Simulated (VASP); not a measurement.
# InAs (F-43m) in VASP: a series of runs

InAs is run at these levels: LDA; tasks: elastic constants.

Everything below comes from runs of VASP 6.6.1. Logs are shortened: lines on timing, memory, paths and dates and some standing lists are left out, and cuts for length are marked.

### Step 1. The cell of the first run

It takes space group F-43m (No. 216, cubic). Conventional cell: a = 5.911 Å, b = 5.911 Å, c = 5.911 Å, α = 90.00°, β = 90.00°, γ = 90.00°. Within 3.4 Å of In (site symmetry -43m) lie 4 As at 2.56 Å. As (site symmetry -43m) has 4 In at 2.56 Å within 3.4 Å.

### Step 2. Elastic constants, LDA

INCAR

```
SYSTEM = InAs
PREC = Accurate
ENCUT = 600
EDIFF = 1E-8
ISMEAR = -1
SIGMA = 0.08
LREAL = .False.
LASPH = .True.
NELM = 80
ALGO = Normal
ISIF = 3
LWAVE = .False.
LCHARG = .False.
IBRION = 6
NFREE = 2
POTIM = 0.015
NSW = 1
```

KPOINTS

```
regular mesh
0
Gamma
  14 14 14
  0 0 0
```

POSCAR

```
InAs
1.0
    0.0000000000      2.9554649846      2.9554649846
    2.9554649846      0.0000000000      2.9554649846
    2.9554649846      2.9554649846      0.0000000000
In As
1 1
Direct
    0.0000000000      0.0000000000      0.0000000000
    0.7500000000      0.7500000000      0.7500000000
```

Potentials or basis: VASP PAW LDA potentials, release 64 (In_d, As).

Run with:

```
cat potpaw_LDA.64/In_d/POTCAR potpaw_LDA.64/As/POTCAR > POTCAR
mpirun -np 1 vasp_std > vasp.out
```

OUTCAR:

```text
SYSTEM = InAs
   PREC = Accurate
   ENCUT = 600
   EDIFF = 1E-8
   ISMEAR = -1
   LREAL = .False.
   LASPH = .True.
   NELM = 80
   ISIF = 3
   IBRION = 6
   NFREE = 2
   POTIM = 0.015
   NSW = 1

 ion  position               nearest neighbor table
   1  0.000  0.000  0.000-   2 2.56   2 2.56   2 2.56   2 2.56
   2  0.750  0.750  0.750-   1 2.56   1 2.56   1 2.56   1 2.56

  LATTYP: Found a face centered cubic cell.
 ALAT       =     5.9109299692

  Lattice vectors:

 A1 = (   0.0000000000,   2.9554649846,   2.9554649846)
 A2 = (   2.9554649846,   0.0000000000,   2.9554649846)
 A3 = (   2.9554649846,   2.9554649846,   0.0000000000)

Analysis of symmetry for initial positions (statically):
=====================================================================
 Subroutine PRICEL returns:
 Original cell was already a primitive cell.

 Routine SETGRP: Setting up the symmetry group for a
 face centered cubic supercell.

 Subroutine GETGRP returns: Found 24 space group operations
 (whereof 24 operations were pure point group operations)
 out of a pool of 48 trial point group operations.

The static configuration has the point symmetry T_d .

Analysis of symmetry for dynamics (positions and initial velocities):
=====================================================================
 Subroutine PRICEL returns:
 Original cell was already a primitive cell.

 Routine SETGRP: Setting up the symmetry group for a
 face centered cubic supercell.

 Subroutine GETGRP returns: Found 24 space group operations
 (whereof 24 operations were pure point group operations)
 out of a pool of 48 trial point group operations.

The dynamic configuration has the point symmetry T_d .

 Subroutine INISYM returns: Found 24 space group operations
 (whereof 24 operations are pure point group operations),
 and found     1 'primitive' translations

[... 716 lines left out ...]
      5      -9.2822      2.00000
      6      -6.4929      2.00000
      7       1.2085      2.00000
      8       3.6833      2.00000
      9       3.8086      2.00000
     10       7.4441      0.00000
     11       8.3980      0.00000
     12      10.3877      0.00000
     13      10.6613      0.00000

 [... further k-points ...]

------------------------ aborting loop because EDIFF is reached ----------------------------------------

  FORCE on cell =-STRESS in cart. coord.  units (eV):
  Direction    XX          YY          ZZ          XY          YZ          ZX
  --------------------------------------------------------------------------------------
  -------------------------------------------------------------------------------------
  Total        1.3610201      1.3641311      1.3641311      0.0000000     -0.1579153      0.0000000
  in kB       42.2345290     42.3310686     42.3310686      0.0000000     -4.9003531      0.0000000
  external PRESSURE =      42.2988887 kB  Pullay stress =       0.0000000 kB
[... 17 lines left out ...]
  FREE ENERGIE OF THE ION-ELECTRON SYSTEM (eV)
  ---------------------------------------------------
  free  energy   TOTEN  =        -8.9888220020 eV

  energy  without entropy=       -8.9885223057  energy(sigma->0) =       -8.98867215

 INTERNAL STRAIN TENSORS FROM STRAINED CELLS
 ============================================

 INTERNAL STRAIN TENSOR FOR ION    1 for displacements in x,y,z  (eV/Angst):
          X           Y           Z          XY          YZ          ZX
  --------------------------------------------------------------------------------
  x     0.00000    -0.00000    -0.00000    -0.00000   -10.53236     0.00000
  y     0.00000    -0.00000    -0.00000     0.00000    -0.00000   -10.53277
  z     0.00000    -0.00000     0.00000   -10.53306    -0.00000     0.00000

 INTERNAL STRAIN TENSORS FROM DISPLACED ATOMS
 ============================================

 INTERNAL STRAIN TENSOR FOR ION    1 for displacements in x,y,z  (eV/Angst):
          X           Y           Z          XY          YZ          ZX
  --------------------------------------------------------------------------------
  x     0.00000    -0.00000    -0.00000     0.00000   -10.52757     0.00000
  y     0.00000     0.00000     0.00000     0.00000     0.00000   -10.52757
  z    -0.00000    -0.00000     0.00000   -10.52757     0.00000     0.00000

 INTERNAL STRAIN TENSOR FOR ION    2 for displacements in x,y,z  (eV/Angst):
          X           Y           Z          XY          YZ          ZX
  --------------------------------------------------------------------------------
  x     0.00000    -0.00000    -0.00000     0.00000    10.52504     0.00000
  y     0.00000    -0.00000     0.00000     0.00000     0.00000    10.52504
  z    -0.00000    -0.00000     0.00000    10.52504     0.00000     0.00000

 Eigenvectors and eigenvalues of the dynamical matrix
 ----------------------------------------------------

   1 f  =    6.980955 THz    43.862633 2PiTHz  232.859589 cm-1    28.870896 meV
             X         Y         Z           dx          dy          dz
      0.000000  0.000000  0.000000     0.000000    0.628233    0.000000
      4.433197  4.433197  4.433197     0.000000   -0.778025    0.000000
[... 21 lines left out ...]
   6 f/i=    0.001323 THz     0.008314 2PiTHz    0.044140 cm-1     0.005473 meV
             X         Y         Z           dx          dy          dz
      0.000000  0.000000  0.000000     0.000000    0.000000    0.778025
      4.433197  4.433197  4.433197     0.000000    0.000000    0.628233

--------------------------------------------------------------------------------------------------------

 ELASTIC MODULI CONTR FROM IONIC RELAXATION (kBar)
 Direction    XX          YY          ZZ          XY          YZ          ZX
 --------------------------------------------------------------------------------
 XX          -0.0000      0.0000     -0.0000      0.0000      0.0000     -0.0000
 YY           0.0000     -0.0000      0.0000      0.0000      0.0000      0.0000
 ZZ          -0.0000      0.0000     -0.0000     -0.0000      0.0000     -0.0000
 XY           0.0000      0.0000     -0.0000   -380.3634     -0.0000      0.0000
 YZ           0.0000      0.0000      0.0000     -0.0000   -380.3634     -0.0000
 ZX          -0.0000      0.0000     -0.0000      0.0000     -0.0000   -380.3634
 --------------------------------------------------------------------------------

 TOTAL ELASTIC MODULI (kBar)
 Direction    XX          YY          ZZ          XY          YZ          ZX
 --------------------------------------------------------------------------------
 XX         984.0334    640.2103    640.2103     -0.0000      0.0000     -0.0000
 YY         640.2103    984.0334    640.2103      0.0000     -0.0000      0.0000
 ZZ         640.2103    640.2103    984.0334     -0.0000      0.0000      0.0000
 XY          -0.0000      0.0000     -0.0000    385.1906     -0.0000      0.0000
 YZ           0.0000     -0.0000      0.0000     -0.0000    385.1906     -0.0000
 ZX          -0.0000      0.0000      0.0000      0.0000     -0.0000    385.1906
 --------------------------------------------------------------------------------
```

OSZICAR:

```text
N       E                     dE             d eps       ncg     rms          rms(c)
DAV:   1     0.118801653957E+03    0.11880E+03   -0.93304E+03  2709   0.168E+03
DAV:   2    -0.427797673821E+00   -0.11923E+03   -0.11576E+03  2789   0.349E+02
DAV:   3    -0.909819765648E+01   -0.86704E+01   -0.85944E+01  3587   0.962E+01
[... 198 lines left out ...]
DAV:   3    -0.898883131337E+01    0.90122E-04   -0.19292E-04 12006   0.159E-01    0.240E-02
DAV:   4    -0.898882212904E+01    0.91843E-05   -0.37297E-05 16896   0.632E-02    0.787E-03
DAV:   5    -0.898882199154E+01    0.13750E-06   -0.29249E-06 11878   0.160E-02    0.292E-03
DAV:   6    -0.898882200160E+01   -0.10053E-07   -0.28129E-07 14472   0.398E-03    0.110E-03
DAV:   7    -0.898882200204E+01   -0.43997E-09   -0.14315E-08  8825   0.208E-03
  17 F= -.89888220E+01 E0= -.89886722E+01  d E =-.299696E-03
```

stdout:

```text
POSCAR found type information on POSCAR InAs
 POSCAR found :  2 types and       2 ions
 scaLAPACK will be used
 LDA part: xc-table for (Slater(with rela. corr.)+CA(PZ))
 , standard interpolation
 POSCAR, INCAR and KPOINTS ok, starting setup
 FFT: planning ... GRIDC
 FFT: planning ... GRID_SOFT
 FFT: planning ... GRID
 WAVECAR not read
 entering main loop
 Found     2 degrees of freedom:
 Adding 6 more for cell shape distortion
 Finite differences POTIM= 0.01500 DOF=   8
 bond charge predicted
 Finite differences progress:
 bond charge predicted
 Finite differences progress:
 bond charge predicted
 Finite differences progress:
 bond charge predicted
 Finite differences progress:
 bond charge predicted
 Finite differences progress:
 bond charge predicted
 Finite differences progress:
 bond charge predicted
 Finite differences progress:
 bond charge predicted
 Finite differences progress:
 bond charge predicted
 Finite differences progress:
 bond charge predicted
 Finite differences progress:
 bond charge predicted
 Finite differences progress:
 bond charge predicted
 Finite differences progress:
 bond charge predicted
 Finite differences progress:
 bond charge predicted
 Finite differences progress:
 bond charge predicted
 Finite differences progress:
 bond charge predicted
 Finite differences progress:
```

It took 76 min on 1 thread of Oxide Virtual Turin-like, shared host; peak memory 1.1 GiB.

Results:

| Item | Value |
| --- | --- |
| Elastic constants C11, C12, C44 | 103, 68, 39 GPa |
| Voigt bulk modulus | 80 GPa |
| Highest phonon frequency at Γ, LO-TO splitting left out | 233 cm⁻¹ |

Phonon frequencies in cm⁻¹ (negative: imaginary):
| q point | frequencies |
| --- | --- |
| (0.000, 0.000, 0.000) | 0 0 0 233 233 233 |

Elastic tensor in Voigt notation (GPa, in the Cartesian axes of the cell as first typed):
```
103  68  68   0   0   0
 68 103  68   0   0   0
 68  68 103   0   0   0
  0   0   0  39   0   0
  0   0   0   0  39   0
  0   0   0   0   0  39
```

Clamped-ion elastic tensor (GPa):
```
103  68  68   0   0   0
 68 103  68   0   0   0
 68  68 103   0   0   0
  0   0   0  77   0   0
  0   0   0   0  77   0
  0   0   0   0   0  77
```

Note on the elastic constants: the cell is under a pressure of 4.2 GPa, the mean of the first three numbers on OUTCAR's first "in kB" line. That line isn't among those quoted here. By the convention of its IBRION = 6 tables, VASP leaves the pressure out of the nine constants of the upper-left block (C11, C12, …, C33). The slopes of stress against strain, which give the moduli and decide stability, include it. So 4.2 GPa was added to those nine, and the others, such as C44, are unchanged. That makes C11 103 GPa in place of 98, and the Voigt bulk modulus 80 GPa in place of 75. The table in the OUTCAR excerpt is as VASP printed it.

Caveat: the cell is under stress, which shifts elastic constants; spin-orbit coupling is left out, which moves the levels of the heavy elements.

### Step 3. Elastic constants, LDA

This run uses another cell than the first one, of 26.92 Å³/atom.

INCAR

```
ALGO = Normal ; EDIFF = 1E-8
ENCUT = 600 ; IBRION = 6
ISIF = 3 ; ISMEAR = -1
LASPH = T ; LCHARG = F
LREAL = F ; LWAVE = F
NBANDS = 16 ; NELM = 60
NFREE = 2 ; NSW = 1
POTIM = 0.015 ; PREC = Accurate
SIGMA = 0.08
```

KPOINTS

```
k-points
0
Gamma
  14 14 14
```

POSCAR

```
InAs
1.0
    0.0000000000      2.9971037622      2.9971037622
    2.9971037622      0.0000000000      2.9971037622
    2.9971037622      2.9971037622      0.0000000000
In As
1 1
Direct
    0.0000000000      0.0000000000      0.0000000000
    0.7500000000      0.7500000000      0.7500000000
```

Potentials or basis: VASP PAW LDA potentials, release 64 (In_d, As).

Run with:

```
cat potpaw_LDA.64/In_d/POTCAR potpaw_LDA.64/As/POTCAR > POTCAR
mpirun -np 1 vasp_std > vasp.out
```

It took 1.7 h on 1 thread of Oxide Virtual Turin-like, shared host; peak memory 1.2 GiB.

The run converged. Its results:

```yaml
Elastic_constants_C11_C12_C44: 90, 54, 38 GPa
Voigt_bulk_modulus: 66 GPa
Highest_phonon_frequency_at_Γ_LO-TO_splitting_left_out: 221 cm⁻¹
```

Phonon frequencies in cm⁻¹ (negative: imaginary):
```tsv
q point	frequencies
(0.000, 0.000, 0.000)	0 0 0 221 221 221
```

Elastic tensor in Voigt notation (GPa, in the Cartesian axes of the cell as first typed):
```
90 54 54  0  0  0
54 90 54  0  0  0
54 54 90  0  0  0
 0  0  0 38  0  0
 0  0  0  0 38  0
 0  0  0  0  0 38
```

Clamped-ion elastic tensor (GPa):
```
90 54 54  0  0  0
54 90 54  0  0  0
54 54 90  0  0  0
 0  0  0 66  0  0
 0  0  0  0 66  0
 0  0  0  0  0 66
```

Note on the elastic constants: here the cell is under a pressure of 1.2 GPa, so 1.2 GPa was added to the nine constants of the upper-left block (C11, C12, …, C33). That makes C11 90 GPa in place of 89, and the Voigt bulk modulus 66 GPa in place of 65.

Caveat: the cell is under stress, which shifts elastic constants; spin-orbit coupling is left out, which moves the levels of the heavy elements.
